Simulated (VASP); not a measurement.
# Ga17N18 (a cell with a defect) in VASP: a series of runs

The runs below take Ga17N18 (a cell with a defect) through single point, with PBE.

Everything below comes from runs of VASP 6.6.1. Logs are shortened: lines on timing, memory, paths and dates and some standing lists are left out, and cuts for length are marked.

## Step 1: The cell of the first run

The cell holds a defect, 35 atoms: a = 7.653 Å, b = 7.653 Å, c = 7.653 Å, α = 78.22°, β = 78.22°, γ = 78.22°.

## Step 2: Single point, PBE, collinear spin

INCAR

```
PREC     = Accurate       # precision mode
ENCUT    = 520            # plane-wave cutoff, eV
EDIFF    = 1E-6           # SCF threshold, eV
ISMEAR   = 0              # smearing method
SIGMA    = 0.02           # smearing width, eV
LREAL    = Auto         
LASPH    = True           # aspherical terms in the spheres
NELM     = 150            # most SCF steps
ALGO     = Normal         # electronic algorithm
ISIF     = 2              # what is computed and relaxed
LWAVE    = False          # write WAVECAR
LCHARG   = False          # write CHGCAR
ISPIN    = 2              # spin polarisation
MAGMOM   = 0 0 0 0 0 0 0 0 0 0 0 0 0 0 0 0 0 0.25 0 0 0 0 0 0 0 0 0.25 0 0.25 0.25 0 0 0 0 0 # initial moments
LORBIT   = 11             # projections on sites
GGA      = PE             # functional
NBANDS   = 182            # bands
LUSENCCL = False
```

KPOINTS

```
Automatic mesh
0
Gamma
  2 2 2
  0.5 0.5 0.5
```

POSCAR

```
Ga17N18
1.0
    4.8275357019      2.7871790370      5.2431089459
   -4.8275357019      2.7871790370      5.2431089459
    0.0000000001     -5.5743580740      5.2431089459
Ga N
17 18
Direct
    0.3913310463      0.7211524231      0.3889058106
    0.7213507957      0.0554471185      0.7245777026
    0.3913491021      0.0554476108      0.0545877956
    0.7213423523      0.3911440443      0.3889046516
    0.0556606924      0.7211269437      0.7246008454
    0.7216072315      0.7213950750      0.0548627233
    0.0548487168      0.0546554744      0.3881073844
    0.0556606719      0.3911243835      0.0546006478
    0.4423199508      0.7788474165      0.7755766424
    0.4427991899      0.1106612471      0.4441020031
    0.7790527959      0.4421120620      0.7755784978
    0.4423156984      0.4421241005      0.1122963108
    0.7781390532      0.7779512253      0.4446783004
    0.1108576364      0.1106518317      0.7760635038
    0.7781378492      0.1112325230      0.1113984607
    0.1108393081      0.4426125897      0.4441063206
    0.1114249243      0.7779452011      0.1114009022
    0.5282770918      0.5280756447      0.8615237750
    0.5145491747      0.8470838677      0.5137901750
    0.8472757850      0.1803296695      0.8478087647
    0.5145531190      0.1803379979      0.1805235705
    0.8472672228      0.5143612994      0.5137905625
    0.1805326973      0.8470733582      0.8478110891
    0.8477560184      0.8475623336      0.1810091355
    0.1807813805      0.1805917176      0.5140435444
    0.1805316947      0.5143574968      0.1805293029
    0.2205978147      0.5884791279      0.5538595031
    0.2371578716      0.9031522154      0.2365922974
    0.5886898411      0.2203978053      0.5538410241
    0.2206167120      0.2203929254      0.9219310100
    0.5700717341      0.5698792152      0.2370884367
    0.9033560854      0.9031355162      0.5704128862
    0.5700855720      0.9036231535      0.9033238996
    0.9033417808      0.2369565846      0.2366023328
    0.9038380435      0.5698642792      0.9033341695
```

Potentials or basis: VASP PAW PBE potentials, release 64 (Ga_d, N).

Run with:

```bash
> cat potpaw_PBE.64/Ga_d/POTCAR potpaw_PBE.64/N/POTCAR > POTCAR
> mpirun -np 1 vasp_std > vasp.out
```

OUTCAR:

```text
PREC = Accurate
   ENCUT = 520
   EDIFF = 1E-6
   ISMEAR = 0
   LREAL = Auto
   LASPH = True
   NELM = 150
   ISIF = 2
   ISPIN = 2
   LORBIT = 11
   GGA = PE

 ion  position               nearest neighbor table
   1  0.391  0.721  0.389-  27 1.92  31 1.95  19 1.96  28 1.98
   2  0.721  0.055  0.725-  29 1.92  33 1.95  20 1.96  32 1.98
   3  0.391  0.055  0.055-  30 1.92  33 1.95  21 1.96  28 1.98
   4  0.721  0.391  0.389-  29 1.92  31 1.95  22 1.96  34 1.98
   5  0.056  0.721  0.725-  27 1.92  35 1.95  23 1.96  32 1.98
   6  0.722  0.721  0.055-  31 1.97  33 1.97  35 1.97  24 1.98
[... 9 lines left out ...]
  16  0.111  0.443  0.444-  27 1.93  25 1.96  22 1.97  26 1.97
  17  0.111  0.778  0.111-  26 1.97  23 1.97  24 1.97  28 1.97
[... 4 lines left out ...]
  22  0.847  0.514  0.514-  11 1.96   4 1.96  13 1.97  16 1.97
  23  0.181  0.847  0.848-   9 1.96   5 1.96  17 1.97  14 1.97
  24  0.848  0.848  0.181-  17 1.97  13 1.97  15 1.97   6 1.98
  25  0.181  0.181  0.514-  10 1.96  14 1.96  16 1.96   7 1.98
  26  0.181  0.514  0.181-  12 1.96   8 1.96  17 1.97  16 1.97
  27  0.221  0.588  0.554-   5 1.92   1 1.92  16 1.93
  28  0.237  0.903  0.237-   7 1.97  17 1.97   1 1.98   3 1.98
  29  0.589  0.220  0.554-   4 1.92   2 1.92  10 1.93
  30  0.221  0.220  0.922-   3 1.92   8 1.92  14 1.93
  31  0.570  0.570  0.237-   4 1.95   1 1.95   6 1.97  12 1.99
  32  0.903  0.903  0.570-   7 1.97  13 1.97   2 1.98   5 1.98
  33  0.570  0.904  0.903-   3 1.95   2 1.95   6 1.97   9 1.99
  34  0.903  0.237  0.237-   7 1.97  15 1.97   8 1.98   4 1.98
  35  0.904  0.570  0.903-   5 1.95   8 1.95   6 1.97  11 1.99

  LATTYP: Found a trigonal (rhomboedric) cell.
 ALAT       =     7.6526896812
 COS(alpha) =     0.2041104941

  Lattice vectors:

 A1 = (   4.8275357019,   2.7871790370,   5.2431089459)
 A2 = (  -4.8275357019,   2.7871790370,   5.2431089459)
 A3 = (   0.0000000001,  -5.5743580740,   5.2431089459)

Analysis of symmetry for initial positions (statically):
=====================================================================
 Subroutine PRICEL returns:
 Original cell was already a primitive cell.

 Routine SETGRP: Setting up the symmetry group for a
 trigonal (rhombohedral) supercell.

 Subroutine GETGRP returns: Found  1 space group operations
 (whereof  1 operations were pure point group operations)
 out of a pool of 12 trial point group operations.

The static configuration has the point symmetry C_1 .

Analysis of symmetry for dynamics (positions and initial velocities):
=====================================================================
 Subroutine PRICEL returns:
 Original cell was already a primitive cell.

 Routine SETGRP: Setting up the symmetry group for a
 trigonal (rhombohedral) supercell.

[... 208 lines left out ...]
  free energy    TOTEN  =      -209.11009360 eV

  energy without entropy =     -209.11009360  energy(sigma->0) =     -209.11009360

 E-fermi :   4.4760     XC(G=0): -11.2513

 val. band max:        4.3444716869   @ k =   0.2500   0.2500   0.2500
 cond. band min:       4.7840420728   @ k =   0.2500   0.2500  -0.2500
 fundamental gap:      0.4395703860
 Fermi energy:         4.4760468734

 spin component 1

 k-point     1 :       0.2500    0.2500    0.2500
  band No.  band energies     occupation
      1     -11.0840      1.00000
      2     -10.5913      1.00000
      3     -10.5912      1.00000
      4     -10.5668      1.00000
      5     -10.4738      1.00000
      6     -10.4200      1.00000
[... 669 lines left out ...]
    166       9.9230      0.00000
    167      10.2162      0.00000
 Fermi energy:         4.4760468734

 spin component 2

 k-point     1 :       0.2500    0.2500    0.2500
  band No.  band energies     occupation
      1     -10.9820      1.00000
      2     -10.5244      1.00000
      3     -10.5244      1.00000
      4     -10.4978      1.00000
      5     -10.4075      1.00000
      6     -10.3795      1.00000
[... 669 lines left out ...]
    166      10.0112      0.00000
    167      10.2705      0.00000
 [bands above 167 left out]

------------------------ aborting loop because EDIFF is reached ----------------------------------------

  FORCE on cell =-STRESS in cart. coord.  units (eV):
  Direction    XX          YY          ZZ          XY          YZ          ZX
  --------------------------------------------------------------------------------------
  -------------------------------------------------------------------------------------
  Total        3.6956692      3.6987441      3.4141055     -0.0028648     -0.0002304      0.0005428
  in kB       13.9885655     14.0002043     12.9228121     -0.0108436     -0.0008721      0.0020546
  external PRESSURE =      13.6371940 kB  Pullay stress =       0.0000000 kB

 VOLUME and BASIS-vectors are now :
 -----------------------------------------------------------------------------
  energy-cutoff  :      520.00
  volume of cell :      423.28
      direct lattice vectors                 reciprocal lattice vectors
     4.827535702  2.787179037  5.243108946     0.103572512  0.059797618  0.063575512
    -4.827535702  2.787179037  5.243108946    -0.103572512  0.059797618  0.063575512
     0.000000000 -5.574358074  5.243108946     0.000000000 -0.119595236  0.063575512

 POSITION                                       TOTAL-FORCE (eV/Angst)
 -----------------------------------------------------------------------------------
     -1.59222      0.93279      7.87195        -0.002538     -0.015752     -0.001755
      3.21467     -1.87398      7.87188        -0.012210      0.009656     -0.000936
      1.62158      0.94101      2.62881        -0.014925      0.005205     -0.001481
      1.59404      0.93280      7.87196         0.003550     -0.015707     -0.001135
     -3.21256     -1.87414      7.87194         0.010381      0.010008     -0.001485
      0.00102      3.71608      7.85347         0.000379      0.001498     -0.002847
[... 27 lines left out ...]
      3.21700      1.85931      7.21924         0.000543      0.000086     -0.002014
      1.61227     -0.92804     12.46306        -0.002033     -0.001476     -0.001703
 -----------------------------------------------------------------------------------
    total drift:                                0.001593     -0.000250      0.008554

  FREE ENERGIE OF THE ION-ELECTRON SYSTEM (eV)
  ---------------------------------------------------
  free  energy   TOTEN  =      -209.1100936001 eV

  energy  without entropy=     -209.1100936001  energy(sigma->0) =     -209.11009360

 total charge

# of ion       s       p       d       tot
------------------------------------------
    1        0.787   0.888  10.171  11.846
    2        0.787   0.888  10.171  11.846
    3        0.787   0.888  10.171  11.846
    4        0.787   0.888  10.171  11.846
    5        0.787   0.888  10.171  11.846
    6        0.781   0.858  10.163  11.802
[... 27 lines left out ...]
   34        1.231   2.485   0.000   3.716
   35        1.228   2.498   0.000   3.725
--------------------------------------------------
tot         35.526  59.488 172.842 267.856

 magnetization (x)

# of ion       s       p       d       tot
------------------------------------------
    1       -0.005  -0.004   0.012   0.003
    2       -0.005  -0.004   0.012   0.003
    3       -0.005  -0.004   0.012   0.003
    4       -0.005  -0.004   0.012   0.003
    5       -0.005  -0.004   0.012   0.003
    6       -0.001  -0.002  -0.000  -0.004
[... 27 lines left out ...]
   34        0.002   0.068   0.000   0.070
   35        0.001   0.036   0.000   0.038
--------------------------------------------------
tot          0.019   1.979   0.132   2.130
```

OSZICAR:

```text
N       E                     dE             d eps       ncg     rms          rms(c)
DAV:   1     0.552503364625E+04    0.55250E+04   -0.11637E+05  3010   0.313E+03
DAV:   2     0.126251643765E+04   -0.42625E+04   -0.40488E+04  2912   0.921E+02
DAV:   3    -0.382094661200E+02   -0.13007E+04   -0.12295E+04  3512   0.318E+02
[... 13 lines left out ...]
DAV:  17    -0.209110091897E+03   -0.21184E-04   -0.27815E-04  3384   0.604E-02    0.291E-02
DAV:  18    -0.209110092498E+03   -0.60103E-06   -0.37361E-05  3920   0.721E-02    0.205E-02
DAV:  19    -0.209110091636E+03    0.86180E-06   -0.18774E-05  4152   0.419E-02    0.858E-03
DAV:  20    -0.209110093353E+03   -0.17171E-05   -0.21981E-05  3288   0.207E-02    0.349E-03
DAV:  21    -0.209110093600E+03   -0.24684E-06   -0.43690E-06  2624   0.166E-02
   1 F= -.20911009E+03 E0= -.20911009E+03  d E =-.445640E-21  mag=     2.9999
```

Wall time 8.3 min (1 × NVIDIA H100 80GB with 1 thread of AMD EPYC 7R13 (Zen 3), shared host); peak memory 1.7 GiB.

Results:

| Property | Result |
| --- | --- |
| Free energy | -209.1101 eV |
| Pressure | 1.4 GPa |
| Largest force | 0.016 eV/Å |
| Band gap on the k mesh | 0.44 eV |
| Net moment | 3.00 μB per cell |
| Site moments | Ga +0.00, -0.00 (each value once); N +0.42, +0.02, +0.00, +0.03, +0.07, +0.04 (each value once) μB |
| Valence electrons inside the program's atomic spheres | Ga 11.85, 11.80, 11.83 (each value once); N 3.66, 3.73, 3.72 (each value once) |

Forces on the atoms (eV/Å):
```
Ga  -0.003 -0.016 -0.002
Ga  -0.012  0.010 -0.001
Ga  -0.015  0.005 -0.001
Ga   0.004 -0.016 -0.001
Ga   0.010  0.010 -0.001
Ga   0.000  0.001 -0.003
Ga   0.002  0.001 -0.005
Ga   0.015  0.005 -0.001
Ga   0.000  0.000  0.002
Ga  -0.003 -0.002  0.012
Ga  -0.002  0.000  0.002
Ga   0.000  0.001  0.002
Ga   0.000 -0.003  0.003
Ga   0.000  0.003  0.011
Ga  -0.001  0.001  0.002
Ga   0.003 -0.002  0.013
Ga   0.002  0.001  0.002
N    0.000  0.000  0.002
N    0.002  0.000 -0.005
N   -0.001 -0.002 -0.004
N    0.001  0.002 -0.004
N   -0.002  0.000 -0.004
N    0.001 -0.002 -0.004
N    0.000  0.000 -0.004
N    0.000  0.000  0.002
N   -0.001  0.002 -0.004
N    0.003  0.000  0.001
N    0.000 -0.001 -0.002
N   -0.003 -0.002  0.001
N   -0.001  0.003  0.001
N    0.000  0.002 -0.002
N    0.000  0.001 -0.002
N    0.002 -0.001 -0.001
N    0.001  0.000 -0.002
N   -0.002 -0.001 -0.002
```

Levels at points of the mesh, in eV from the valence-band top:
Spin up:
| k point | band 153 | band 154 | band 155 | band 156 | band 157 | band 158 | band 159 | band 160 | band 161 | band 162 |
| --- | --- | --- | --- | --- | --- | --- | --- | --- | --- | --- |
| (0.25, 0.25, 0.25) | -0.59 | -0.44 | -0.44 | 0.00 | 0.00 | 3.24 | 4.55 | 4.79 | 4.79 | 4.83 |
Spin down:
| k point | band 151 | band 152 | band 153 | band 154 | band 155 | band 156 | band 157 | band 158 |
| --- | --- | --- | --- | --- | --- | --- | --- | --- |
| (0.25, 0.25, 0.25) | -0.46 | -0.42 | -0.08 | -0.08 | 0.54 | 0.96 | 0.96 | 3.34 |

(Part 1 of 2 ends here.)
